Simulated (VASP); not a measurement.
# As4Se in VASP: a series of runs, part 2 of 2

VASP 6.6.1.

**4. Single point, PBE**

This run uses another cell than the first one, of 25.97 Å³/atom.

Contents of INCAR:

```
SYSTEM = As4Se
PREC     = Accurate       ! precision mode
ENCUT    = 500            ! plane-wave cutoff, eV
EDIFF    = 1E-6           ! SCF threshold, eV
ISMEAR   = 0              ! smearing method
SIGMA    = 0.2            ! smearing width, eV
LREAL    = .False.        ! projectors in reciprocal space
LASPH    = .True.         ! aspherical terms in the spheres
NELM     = 120            ! most SCF steps
ALGO     = Normal         ! electronic algorithm
ISIF     = 2              ! what is computed and relaxed
LWAVE    = .False.        ! write WAVECAR
LCHARG   = .True.         ! write CHGCAR
GGA      = PE             ! functional
LELF     = .True.         ! ELF
LVHAR    = .True.       
NBANDS   = 21             ! bands
GGA_COMPAT= .False.
```

Contents of KPOINTS:

```
Automatic mesh
0
Gamma
  5 5 5
  0 0 0
```

Contents of POSCAR:

```
As4Se
1.0
   -2.5881030525      2.5881030525      4.8460305057
    2.5881030525     -2.5881030525      4.8460305057
    2.5881030525      2.5881030525     -4.8460305057
As Se
4 1
Direct
    0.6260918600      0.6260918600      0.0000000000
    0.5000000000      0.0000000000      0.5000000000
    0.0000000000      0.5000000000      0.5000000000
    0.3739081400      0.3739081400      0.0000000000
    0.0000000000      0.0000000000      0.0000000000
```

Potentials or basis: VASP PAW PBE potentials, release 64 (As, Se).

Command:

```sh
$ cat potpaw_PBE.64/As/POTCAR potpaw_PBE.64/Se/POTCAR > POTCAR
$ mpirun -np 1 vasp_std > vasp.out
```

OUTCAR:

```text
SYSTEM = As4Se
   PREC = Accurate
   ENCUT = 500
   EDIFF = 1E-6
   ISMEAR = 0
   LREAL = .False.
   LASPH = .True.
   NELM = 120
   ISIF = 2
   GGA = PE

 ion  position               nearest neighbor table
   1  0.626  0.626  0.000-   4 2.44   3 2.86   2 2.86   2 2.86   3 2.86
   2  0.500  0.000  0.500-   5 2.59   5 2.59   1 2.86   1 2.86   4 2.86   4 2.86
   3  0.000  0.500  0.500-   5 2.59   5 2.59   1 2.86   1 2.86   4 2.86   4 2.86
   4  0.374  0.374  0.000-   1 2.44   2 2.86   3 2.86   2 2.86   3 2.86
   5  0.000  0.000  0.000-   2 2.59   3 2.59   3 2.59   2 2.59

  LATTYP: Found a body centered tetragonal cell.
 ALAT       =     5.1762061050
 C/A-ratio  =     1.8724256366

  Lattice vectors:

 A1 = (  -2.5881030525,   2.5881030525,   4.8460305057)
 A2 = (   2.5881030525,  -2.5881030525,   4.8460305057)
 A3 = (   2.5881030525,   2.5881030525,  -4.8460305057)

Analysis of symmetry for initial positions (statically):
=====================================================================
 Subroutine PRICEL returns:
 Original cell was already a primitive cell.

 Routine SETGRP: Setting up the symmetry group for a
 body centered tetragonal supercell.

 Subroutine GETGRP returns: Found 16 space group operations
 (whereof 16 operations were pure point group operations)
 out of a pool of 16 trial point group operations.

The static configuration has the point symmetry D_4h.

Analysis of symmetry for dynamics (positions and initial velocities):
=====================================================================
 Subroutine PRICEL returns:
 Original cell was already a primitive cell.

 Routine SETGRP: Setting up the symmetry group for a
 body centered tetragonal supercell.

 Subroutine GETGRP returns: Found 16 space group operations
 (whereof 16 operations were pure point group operations)
 out of a pool of 16 trial point group operations.

The dynamic configuration has the point symmetry D_4h.

 Subroutine INISYM returns: Found 16 space group operations
 (whereof 16 operations are pure point group operations),
 and found     1 'primitive' translations

----------------------------------------------------------------------------------------

                                     Primitive cell

  volume of cell :     129.8402

  direct lattice vectors                    reciprocal lattice vectors
    -2.588103053  2.588103053  4.846030506     0.000000000  0.193191689  0.103177229
     2.588103053 -2.588103053  4.846030506     0.193191689  0.000000000  0.103177229
     2.588103053  2.588103053 -4.846030506     0.193191689  0.193191689  0.000000000

  length of vectors
     6.072937220  6.072937220  6.072937220     0.219017281  0.219017281  0.273214307

  position of ions in fractional coordinates (direct lattice)
     0.626091860  0.626091860  0.000000000
     0.500000000  0.000000000  0.500000000
     0.000000000  0.500000000  0.500000000
     0.373908140  0.373908140  0.000000000
     0.000000000  0.000000000  0.000000000

  ion indices of the primitive-cell ions
[... 26 lines left out ...]
     0.000000000  0.000000000  0.000000000

 Subroutine IBZKPT returns following result:
 ===========================================

 Found     18 irreducible k-points:

 Following reciprocal coordinates:
            Coordinates               Weight
  0.000000  0.000000  0.000000      1.000000
  0.200000  0.000000 -0.000000      8.000000
  0.400000 -0.000000  0.000000      8.000000
  0.200000  0.200000 -0.000000      8.000000
  0.400000  0.200000  0.000000     16.000000
 -0.400000  0.200000 -0.000000     16.000000
[... 10 lines left out ...]
 -0.400000  0.400000  0.400000      4.000000
 -0.400000 -0.400000  0.400000      2.000000
   k-points           NKPTS =     18   k-points in BZ     NKDIM =     18   number of bands    NBANDS=     21
   number of dos      NEDOS =    301   number of ions     NIONS =      5
   total plane-waves  NPLWV = 110592
   dimension x,y,z NGX =    48 NGY =   48 NGZ =   48
   dimension x,y,z NGXF=    96 NGYF=   96 NGZF=   96
   ions per type =               4   1
   NGX,Y,Z   is equivalent  to a cutoff of  13.14, 13.14, 13.14 a.u.
   NGXF,Y,Z  is equivalent  to a cutoff of  26.28, 26.28, 26.28 a.u.
 SYSTEM =  As4Se
   PREC   = accura    normal or accurate (medium, high low for compatibility)
   ISTART =      0    job   : 0-new  1-cont  2-samecut
   ICHARG =      2    charge: 1-file 2-atom 10-const
   ISPIN  =      1    spin polarized calculation?
   LNONCOLLINEAR =      F non collinear calculations
   LSORBIT =      F    spin-orbit coupling
   LASPH  =      T    aspherical Exc in radial PAW
   ENCUT  =  500.0 eV  36.75 Ry    6.06 a.u.  11.07 11.07 11.07*2*pi/ulx,y,z
   NELM   =    120;   NELMIN=  2; NELMDL= -5     # of ELM steps
   EDIFF  = 0.1E-05   stopping-criterion for ELM
   LREAL  =      F    real-space projection
   EDIFFG = 0.1E-04   stopping-criterion for IOM
   NSW    =      0    number of steps for IOM
   IBRION =     -1    ionic relax: 0-MD 1-quasi-New 2-CG
   NFREE  =      0    steps in history (QN), initial steepest desc. (CG)
   ISIF   =      2    stress and relaxation
   ISYM   =      2    0-nonsym 1-usesym 2-fastsym
   POTIM  = 0.5000    time-step for ionic-motion
   TEBEG  =    0.0;   TEEND  =   0.0 temperature during run
   PSTRESS=    0.0 pullay stress
   NELECT =      26.0000    total number of electrons
   NUPDOWN=      -1.0000    fix difference up-down
   EMIN   =  10.00;   EMAX   =-10.00  energy-range for DOS
   EFERMI =   0.00;   METHOD = LEGACY
   ISMEAR =     0;   SIGMA  =   0.20  broadening in eV -4-tet -1-fermi 0-gaus
   EFERMI_NEDOS =   21; number of points for ismear=-14 and -15
   IALGO  =     38    algorithm
   IMIX   =      4    mixing-type and parameters
     AMIX     =   0.40;   BMIX     =  1.00
     AMIX_MAG =   1.60;   BMIX_MAG =  1.00
  volume/ion in A,a.u.               =      25.97       175.24
  Fermi-wavevector in a.u.,A,eV,Ry     =   0.957774  1.809930 12.481036  0.917330
  Thomas-Fermi vector in A             =   2.086822
   LORBIT       =      0    0 simple, 1 ext, 2 COOP (PROOUT), +10 PAW based schemes
   GGA     = PE    functional components
   LHFCALC =     F    Hartree Fock is set to
   AEXX    =    0.0000 exact exchange contribution
   IVDW    =     0    specifies the selected vdW correction
   LEPSILON=     F    determine dielectric tensor
   LRPA    =     F    only Hartree local field effects (RPA)
 non-spin polarized calculation
 Gauss-broadening in eV      SIGMA  =   0.20
  energy-cutoff  :      500.00
  volume of cell :      129.84
 maximum number of plane-waves:      3318
 NGX is ok and might be reduce to    48

 number of electron      25.9999999 magnetization

 Free energy of the ion-electron system (eV)
  ---------------------------------------------------
  ext. energy  EPLUGINS =         0.00000000
  ---------------------------------------------------
  free energy    TOTEN  =       -20.64003016 eV

  energy without entropy =      -20.59806408  energy(sigma->0) =      -20.61904712

 E-fermi :   3.1996     XC(G=0):  -9.0077

 val. band max:        3.1676950773   @ k =  -0.2000  -0.4000   0.2000
 cond. band min:       3.2430152099   @ k =  -0.2000   0.4000   0.2000
 fundamental gap:      0.0753201326
 Fermi energy:         3.1995903201

 k-point     1 :       0.0000    0.0000    0.0000
  band No.  band energies     occupation
      1     -11.6680      2.00000
      2      -8.6752      2.00000
      3      -6.9046      2.00000
      4      -5.5762      2.00000
      5      -4.2070      2.00000
      6      -3.0870      2.00000
[... 421 lines left out ...]
     20       9.5957      0.00000
     21       9.5959      0.00000

------------------------ aborting loop because EDIFF is reached ----------------------------------------

  FORCE on cell =-STRESS in cart. coord.  units (eV):
  Direction    XX          YY          ZZ          XY          YZ          ZX
  --------------------------------------------------------------------------------------
  -------------------------------------------------------------------------------------
  Total        0.2073555      0.2073555      0.2436245      0.0000000      0.0000000     -0.0000000
  in kB        2.5586853      2.5586853      3.0062311      0.0000000      0.0000000     -0.0000000
  external PRESSURE =       2.7078672 kB  Pullay stress =       0.0000000 kB

 VOLUME and BASIS-vectors are now :
 -----------------------------------------------------------------------------
  energy-cutoff  :      500.00
  volume of cell :      129.84
      direct lattice vectors                 reciprocal lattice vectors
    -2.588103053  2.588103053  4.846030506     0.000000000  0.193191689  0.103177229
     2.588103053 -2.588103053  4.846030506     0.193191689  0.000000000  0.103177229
     2.588103053  2.588103053 -4.846030506     0.193191689  0.193191689  0.000000000

 POSITION                                       TOTAL-FORCE (eV/Angst)
 -----------------------------------------------------------------------------------
      0.00000      0.00000      6.06812         0.000000      0.000000      0.040532
      0.00000      2.58810      0.00000        -0.000000     -0.000000     -0.000000
      2.58810      0.00000      0.00000        -0.000000     -0.000000      0.000000
      0.00000      0.00000      3.62394         0.000000      0.000000     -0.040532
      0.00000      0.00000      0.00000        -0.000000     -0.000000      0.000000
 -----------------------------------------------------------------------------------
    total drift:                                0.000000      0.000000      0.000000

  FREE ENERGIE OF THE ION-ELECTRON SYSTEM (eV)
  ---------------------------------------------------
  free  energy   TOTEN  =       -20.6400301625 eV

  energy  without entropy=      -20.5980640786  energy(sigma->0) =      -20.61904712
```

It took 73 s on 1 thread of Intel Xeon 8481C, shared host; peak memory 0.33 GiB.

Results:

| Quantity | Value |
| --- | --- |
| Free energy | -20.6400 eV |
| Pressure | 0.3 GPa |
| Largest force | 0.041 eV/Å |
| Band gap on the k mesh | zero (bands 13 and 14 overlap by 0.85 eV) |

Forces on the atoms (eV/Å):
```
As   0.000  0.000  0.041
As   0.000  0.000  0.000
As   0.000  0.000  0.000
As   0.000  0.000 -0.041
Se   0.000  0.000  0.000
```

**5. Single point, PBE**

This run uses another cell than the first one, of 22.87 Å³/atom.

Contents of INCAR:

```
PREC = Accurate ; ENCUT = 500
EDIFF = 1E-6 ; ISMEAR = 0
SIGMA = 0.2 ; LREAL = F
LASPH = T ; NELM = 120
ALGO = Normal ; ISIF = 2
LWAVE = F ; LCHARG = F
GGA = PE ; NBANDS = 21
GGA_COMPAT = F
```

Contents of KPOINTS:

```
Automatic mesh
0
Gamma
  5 5 5
```

Contents of POSCAR:

```
As4Se
1.0
   -2.2762973288      2.2762973288      5.5164516679
    2.2762973288     -2.2762973288      5.5164516679
    2.2762973288      2.2762973288     -5.5164516679
As Se
4 1
Direct
    0.6294375474      0.6294375474      0.0000000000
    0.7500000000      0.2500000000      0.5000000000
    0.2500000000      0.7500000000      0.5000000000
    0.3705624526      0.3705624526      0.0000000000
    0.0000000000      0.0000000000      0.0000000000
```

Command:

```sh
$ cat potpaw_PBE.64/As/POTCAR potpaw_PBE.64/Se/POTCAR > POTCAR
$ mpirun -np 1 vasp_std > vasp.out
```

Wall time 48 s (1 thread of Intel Xeon 8481C, shared host); peak memory 0.33 GiB.

It converged, with:

- Free energy: -20.3859 eV
- Pressure: -0.5 GPa
- Largest force: 0.014 eV/Å
- Band gap on the k mesh: zero (bands 13 and 14 overlap by 1.22 eV)

Forces on the atoms (eV/Å):
```
As   0.000  0.000 -0.014
As   0.000  0.000  0.000
As   0.000  0.000  0.000
As   0.000  0.000  0.014
Se   0.000  0.000  0.000
```

Stress tensor (GPa, compression positive):
```
-0.65  0.00  0.00
 0.00 -0.65  0.00
 0.00  0.00 -0.21
```

Levels at points of the mesh, in eV from the Fermi level:
```tsv
k point	band 10	band 11	band 12	band 13	band 14	band 15	band 16	band 17
(0.00, 0.00, 0.00)	-2.83	-0.84	-0.74	-0.59	-0.59	1.46	2.11	3.62
```

**6. The runs side by side**

```tsv
task	cell	k mesh	gap on the mesh (eV)	pressure (GPa)	largest force (eV/Å)
relaxation of cell and atoms	relaxed from a = 5.732 Å, angles 130.1, 130.1, 73.2°, 5 atoms, atomic positions A	5 × 5 × 5	none	0.0	0.03
single point	a = 5.818 Å, angles 95.2, 95.2, 144.9°, 5 atoms, atomic positions B	4 × 4 × 4	none	0.0	0.04
single point	a = 6.073 Å, angles 129.6, 129.6, 74.1°, 5 atoms, atomic positions C	5 × 5 × 5	none	0.3	0.04
single point	a = 6.387 Å, angles 138.2, 138.2, 60.5°, 5 atoms, atomic positions D	5 × 5 × 5	none	-0.5	0.01
```

Alike in all rows: level PBE; potentials or basis VASP PAW PBE potentials, release 64 (As, Se); no spin polarisation; cutoff (eV) 500; smearing gaussian 0.2 eV.

Caveats: some runs use coarse meshes; the volume moved by over 15 % at a fixed basis, so the end points are rough (at least some runs).

Absolute energies hang on the potentials; compare differences alone.

The gap in the log of VASP goes by the Fermi energy; the results here count the filled bands.